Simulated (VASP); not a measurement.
# SrO (R-3m) in VASP: further runs, part 2 of 2

VASP 6.6.1. Earlier steps stand in the parts before.

## (3) Relaxation of shape and atoms at fixed volume, PBE (16.53 Å³/atom)

This run uses another cell than the first one, of 16.53 Å³/atom.

File INCAR:

```
SYSTEM = SrO
  PREC = Accurate
  ENCUT = 600
  EDIFF = 1E-6
  ISMEAR = 0
  SIGMA = 0.02
  LREAL = .FALSE.
  LASPH = .TRUE.
  NELM = 80
  ALGO = Normal
  ISIF = 4
  LWAVE = .FALSE.
  LCHARG = .FALSE.
  GGA = PE
  IBRION = 2
  NSW = 50
  EDIFFG = -0.01
```

File KPOINTS:

```
Automatic mesh
0
G
  6 6 6
  0 0 0
```

File POSCAR:

```
SrO
1.0
    1.7691235342      1.0214039487      9.1466417558
   -1.7691235342      1.0214039487      9.1466417558
    0.0000000000     -2.0428078975      9.1466417558
Sr O
3 3
Direct
    0.5000000000      0.5000000000      0.5000000000
    0.6123332442      0.6123332442      0.6123332442
    0.3876667558      0.3876667558      0.3876667558
    0.0000000000      0.0000000000      0.0000000000
    0.7771001438      0.7771001438      0.7771001438
    0.2228998562      0.2228998562      0.2228998562
```

Potentials or basis: VASP PAW PBE potentials, release 64 (Sr_sv, O).

Launch:

```bash
> cat potpaw_PBE.64/Sr_sv/POTCAR potpaw_PBE.64/O/POTCAR > POTCAR
> mpirun -np 1 vasp_std > vasp.out
```

OUTCAR:

```text
SYSTEM = SrO
   PREC = Accurate
   ENCUT = 600
   EDIFF = 1E-6
   ISMEAR = 0
   LREAL = .FALSE.
   LASPH = .TRUE.
   NELM = 80
   ISIF = 4
   GGA = PE
   IBRION = 2
   NSW = 50
   EDIFFG = -0.01

 ion  position               nearest neighbor table
   1  0.500  0.500  0.500-   6 2.56   6 2.56   5 2.56   5 2.56   6 2.56   5 2.56   3 3.08   2 3.08
                             3 4.69   2 4.69   3 4.69   2 4.69   2 4.69   3 4.69   3 4.69   2 4.69
   2  0.612  0.612  0.612-   4 2.53   4 2.53   4 2.53   6 2.56   6 2.56   6 2.56   1 3.08   3 3.61
                             3 3.61   3 3.61   1 4.69   1 4.69   1 4.69   1 4.69   1 4.69   1 4.69
   3  0.388  0.388  0.388-   4 2.53   4 2.53   4 2.53   5 2.56   5 2.56   5 2.56   1 3.08   2 3.61
                             2 3.61   2 3.61   1 4.69   1 4.69   1 4.69   1 4.69   1 4.69   1 4.69
   4  0.000  0.000  0.000-   2 2.53   2 2.53   3 2.53   3 2.53   2 2.53   3 2.53
   5  0.777  0.777  0.777-   3 2.56   3 2.56   3 2.56   1 2.56   1 2.56   1 2.56
   6  0.223  0.223  0.223-   2 2.56   2 2.56   2 2.56   1 2.56   1 2.56   1 2.56

  LATTYP: Found a trigonal (rhomboedric) cell.
 ALAT       =     9.3719858896
 COS(alpha) =     0.9287338885

  Lattice vectors:

 A1 = (   1.7691235342,   1.0214039487,   9.1466417558)
[... 246 lines left out ...]
      1     -30.7363      2.00000
      2     -30.5600      2.00000
      3     -30.5537      2.00000
      4     -14.8398      2.00000
      5     -14.7898      2.00000
      6     -13.2939      2.00000
[... 733 lines left out ...]
     27       8.1556      0.00000
     28       8.4926      0.00000

 [... further k-points ...]

------------------------ aborting loop because EDIFF is reached ----------------------------------------

  FORCE on cell =-STRESS in cart. coord.  units (eV):
  Direction    XX          YY          ZZ          XY          YZ          ZX
  --------------------------------------------------------------------------------------
  -------------------------------------------------------------------------------------
  Total        3.9598927      3.9598927      4.0059472     -0.0000000     -0.0000000      0.0000000
  in kB       63.9772239     63.9772239     64.7212944     -0.0000000     -0.0000000      0.0000000
  external PRESSURE =      64.2252474 kB  Pullay stress =       0.0000000 kB

 VOLUME and BASIS-vectors are now :
 -----------------------------------------------------------------------------
  energy-cutoff  :      600.00
  volume of cell :       99.17
      direct lattice vectors                 reciprocal lattice vectors
     1.767970602  1.020738303  9.158575092     0.282810132  0.163280506  0.036395764
    -1.767970602  1.020738303  9.158575092    -0.282810132  0.163280506  0.036395764
     0.000000000 -2.041476606  9.158575092     0.000000000 -0.326561012  0.036395764

 POSITION                                       TOTAL-FORCE (eV/Angst)
 -----------------------------------------------------------------------------------
      0.00000     -0.00000     13.73786         0.000000     -0.000000      0.000000
      0.00000     -0.00000     16.82325         0.000000      0.000000     -0.009498
      0.00000     -0.00000     10.65248         0.000000     -0.000000      0.009498
      0.00000     -0.00000     27.47573        -0.000000     -0.000000      0.000000
      0.00000     -0.00000     21.35139         0.000000     -0.000000      0.006216
      0.00000     -0.00000      6.12434         0.000000      0.000000     -0.006216
 -----------------------------------------------------------------------------------
    total drift:                                0.000000      0.000000     -0.000000

  FREE ENERGIE OF THE ION-ELECTRON SYSTEM (eV)
  ---------------------------------------------------
  free  energy   TOTEN  =       -35.4103224098 eV

  energy  without entropy=      -35.4103224098  energy(sigma->0) =      -35.41032241

 reached required accuracy - stopping structural energy minimisation
```

OSZICAR:

```text
N       E                     dE             d eps       ncg     rms          rms(c)
DAV:   1     0.346405301061E+03    0.34641E+03   -0.27622E+04  1792   0.185E+03
DAV:   2    -0.209533614693E+02   -0.36736E+03   -0.35620E+03  2628   0.381E+02
[... 15 lines left out ...]
   1 F= -.35410101E+02 E0= -.35410101E+02  d E =-.354101E+02
       N       E                     dE             d eps       ncg     rms          rms(c)
DAV:   1    -0.354106289518E+02   -0.52775E-03   -0.43197E-02  1832   0.143E+00    0.130E-01
DAV:   2    -0.354104305306E+02    0.19842E-03   -0.62195E-04  2256   0.163E-01    0.778E-02
DAV:   3    -0.354103290577E+02    0.10147E-03   -0.12582E-04  2384   0.828E-02    0.311E-02
DAV:   4    -0.354103222382E+02    0.68194E-05   -0.20643E-05  2336   0.351E-02    0.105E-02
DAV:   5    -0.354103224098E+02   -0.17155E-06   -0.19871E-06  1436   0.993E-03
   2 F= -.35410322E+02 E0= -.35410322E+02  d E =-.220912E-03
```

It took 26 min on 1 thread of Intel Xeon Platinum 8488C (Sapphire Rapids), shared host; peak memory 1 GiB.

What came out:

- Free energy: -35.4103 eV
- Energy gained by relaxing: 0.0 meV/atom
- Ionic steps: 2
- Pressure after relaxing: 6.4 GPa
- Largest force after relaxing: 0.009 eV/Å
- Band gap on the k mesh: 3.47 eV (least direct gap 3.55 eV)

Forces in eV/Å, atoms in the order of the input:
```
Sr   0.000  0.000  0.000
Sr   0.000  0.000 -0.009
Sr   0.000  0.000  0.009
O    0.000  0.000  0.000
O    0.000  0.000  0.006
O    0.000  0.000 -0.006
```

Step by step:
```tsv
step	energy change (eV)	largest force (eV/Å)	pressure (GPa)	volume (Å³)
1	0.0000	0.0218	6.43	99.17
2	-0.0002	0.0095	6.42	99.17
```

Final structure:
```
Sr O
1.0
     1.76797    1.02074    9.15858
    -1.76797    1.02074    9.15858
     0.00000   -2.04148    9.15858
Sr O
3 3
Cartesian
  0.0000 0.0000 13.7379
  0.0000 0.0000 16.8232
  0.0000 0.0000 10.6525
  0.0000 0.0000 27.4757
  0.0000 0.0000 21.3514
  0.0000 0.0000 6.1243
```

Levels at points of the mesh, in eV from the valence-band top:
```csv
k point,band 22,band 23,band 24,band 25,band 26,band 27
"(0.00, 0.00, 0.00)",-0.12,0.00,0.00,3.88,4.71,6.00
"(0.50, 0.00, 0.00)",-0.49,-0.46,-0.28,3.90,4.47,6.23
"(0.50, 0.50, 0.00)",-0.48,-0.22,-0.08,3.47,5.28,5.87
"(0.50, 0.50, 0.50)",-0.41,-0.22,-0.22,4.44,5.08,5.55
```

## (4) Relaxation of shape and atoms at fixed volume, PBE (17.06 Å³/atom)

This run uses another cell than the first one, of 17.06 Å³/atom.

File INCAR:

```
PREC = Accurate
ENCUT = 600
EDIFF = 1E-7
ISMEAR = 0
SIGMA = 0.02
LREAL = F
LASPH = T
NELM = 60
ALGO = Normal
ISIF = 4
LWAVE = F
LCHARG = F
GGA = PE
IBRION = 2
NSW = 50
EDIFFG = -0.01
```

File KPOINTS:

```
Automatic mesh
0
Gamma
  6 6 6
```

File POSCAR:

```
SrO
1.0
    1.7886301400      1.0326660928      9.2338067347
   -1.7886301400      1.0326660928      9.2338067347
    0.0000000000     -2.0653321856      9.2338067347
Sr O
3 3
Direct
    0.5000000000      0.5000000000      0.5000000000
    0.6124063137      0.6124063137      0.6124063137
    0.3875936863      0.3875936863      0.3875936863
    0.0000000000      0.0000000000      0.0000000000
    0.7770653443      0.7770653443      0.7770653443
    0.2229346557      0.2229346557      0.2229346557
```

Launch:

```bash
> cat potpaw_PBE.64/Sr_sv/POTCAR potpaw_PBE.64/O/POTCAR > POTCAR
> mpirun -np 1 vasp_std > vasp.out
```

Wall time 27 min (1 thread of Intel Xeon Platinum 8488C (Sapphire Rapids), shared host); peak memory 1.1 GiB.

Results (log left out):

| Item | Value |
| --- | --- |
| Free energy | -35.5081 eV |
| Energy gained by relaxing | 0.0 meV/atom |
| Ionic steps | 2 |
| Pressure after relaxing | 3.2 GPa |
| Largest force after relaxing | 0.009 eV/Å |
| Band gap on the k mesh | 3.46 eV (least direct gap 3.56 eV) |

Forces on the atoms (eV/Å):
```
Sr   0.000  0.000  0.000
Sr   0.000  0.000 -0.009
Sr   0.000  0.000  0.009
O    0.000  0.000  0.000
O    0.000  0.000  0.005
O    0.000  0.000 -0.005
```

Step by step:
| step | energy change (eV) | largest force (eV/Å) | pressure (GPa) | volume (Å³) |
| --- | --- | --- | --- | --- |
| 1 | 0.0000 | 0.0197 | 3.20 | 102.33 |
| 2 | -0.0002 | 0.0090 | 3.19 | 102.33 |

Final structure:
```xyz
6
Lattice="1.7876 1.0321 9.2447 -1.7876 1.0321 9.2447 0.0000 -2.0641 9.2447" Properties=species:S:1:pos:R:3 pbc="T T T"
Sr    0.0000    0.0000   13.8670
Sr    0.0000    0.0000   16.9835
Sr    0.0000    0.0000   10.7505
O     0.0000    0.0000    0.0000
O     0.0000    0.0000   21.5511
O     0.0000    0.0000    6.1829
```

Levels at points of the mesh, in eV from the valence-band top:
| k point | band 21 | band 22 | band 23 | band 24 | band 25 | band 26 | band 27 | band 28 |
| --- | --- | --- | --- | --- | --- | --- | --- | --- |
| (0.00, 0.00, 0.00) | -0.69 | -0.13 | 0.00 | 0.00 | 3.73 | 4.60 | 5.88 | 6.40 |
| (0.50, 0.00, 0.00) | -0.61 | -0.49 | -0.46 | -0.28 | 3.88 | 4.43 | 6.14 | 7.02 |
| (0.50, 0.50, 0.00) | -0.79 | -0.51 | -0.26 | -0.10 | 3.46 | 5.22 | 5.79 | 7.37 |
| (0.50, 0.50, 0.50) | -0.39 | -0.39 | -0.20 | -0.20 | 4.37 | 4.87 | 5.33 | 5.86 |

## (5) Overview

| cell | gap on the mesh (eV) | pressure (GPa) | largest force (eV/Å) |
| --- | --- | --- | --- |
| relaxed from a = 9.280 Å, angles 21.7°, 6 atoms, atomic positions A | 3.47 | 10.2 | 0.01 |
| relaxed from a = 9.372 Å, angles 21.8°, 6 atoms, atomic positions B | 3.47 | 6.4 | 0.01 |
| relaxed from a = 9.462 Å, angles 21.8°, 6 atoms, atomic positions C | 3.46 | 3.2 | 0.01 |

Alike in all rows: task relaxation of shape and atoms at fixed volume; level PBE; potentials or basis VASP PAW PBE potentials, release 64 (Sr_sv, O); no spin polarisation; k mesh 6 × 6 × 6; cutoff (eV) 600; smearing gaussian 0.02 eV.

Total energies depend on the potentials used, so only differences within one code and one set of settings carry meaning.
